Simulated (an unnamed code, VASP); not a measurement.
## Si: VASP beside the unnamed code

```
Si
1.0
     3.87060    0.00000    0.00000
    -1.93530    3.35203    0.00000
     0.00000    0.00000    6.35447
Si
4
Direct
  0.33333 0.66667 0.99951
  0.66667 0.33333 0.49951
  0.33333 0.66667 0.37449
  0.66667 0.33333 0.87449
```

Alike in both runs: task single point; functional PBE; k mesh 9 × 9 × 6; no spin polarisation.

```csv
,VASP,unnamed code
version,VASP 6.6.1,unnamed code
potentials or method,"VASP PAW PBE potentials, release 64 (Si)","scalar-relativistic, plane waves, PAW"
plane-wave cutoff (eV),520,420
occupations,"gaussian, width 0.01 eV",fixed
valence electrons in the cell,16,16
```

```tsv
	VASP	unnamed code	unnamed code less VASP
gap on the k mesh at the Fermi level (eV)	0.49	0.49	0.000
least direct gap on the mesh (eV)	0.91	0.90	-0.004
```

Time and hardware:

- unnamed code: 1.1 s of wall time on 4 threads of an Intel Xeon Platinum 8488C (Sapphire Rapids), started by `dft run input.yaml --threads 4 --pin off --max-ram 10240MiB --backend cpu --events-out ev --progress --plain --runs-dir out`.

Each time is that of a single run on a host shared with other jobs, which can slow it. A time includes anything else that the run computed. The unnamed code was a development build.
